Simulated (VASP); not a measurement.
# Si: single point with PBE

Si:

```
Si
1.0
     0.00000    2.73492    2.73492
     2.73492    0.00000    2.73492
     2.73492    2.73492    0.00000
Si
2
Direct
  0.00000 0.00000 0.00000
  0.25000 0.25000 0.25000
```

| Item | Value |
| --- | --- |
| Program | VASP 6.6.1 |
| Task | single point |
| Functional | PBE |
| Potentials or basis | VASP PAW PBE potentials, release 64 (Si) |
| Cutoff | 520 eV |
| k mesh | 6 × 6 × 6 |
| Occupations | fermi-dirac, width 0.05 eV |
| Spin | no spin polarisation |

* Pressure: 0.0 GPa
* Band gap on the k mesh: 0.75 eV, indirect (least direct gap 2.55 eV)

Levels at points of the mesh, in eV from the valence-band top:
| k point | band 2 | band 3 | band 4 | band 5 | band 6 | band 7 |
| --- | --- | --- | --- | --- | --- | --- |
| (0.00, 0.00, 0.00) | 0.00 | 0.00 | 0.00 | 2.55 | 2.55 | 2.55 |
| (0.50, 0.00, 0.00) | -6.87 | -1.18 | -1.18 | 1.46 | 3.35 | 3.35 |
| (0.50, 0.50, 0.00) | -7.75 | -2.79 | -2.79 | 0.75 | 0.75 | 9.93 |

It took 5.4 s on 1 thread of Intel(R) Xeon(R) 6975P-C (Granite Rapids) (shared host), peak memory 0.15 GiB.

A k mesh can miss the band edges. Expect the measured gap to be larger: semilocal functionals such as PBE lack the derivative discontinuity.
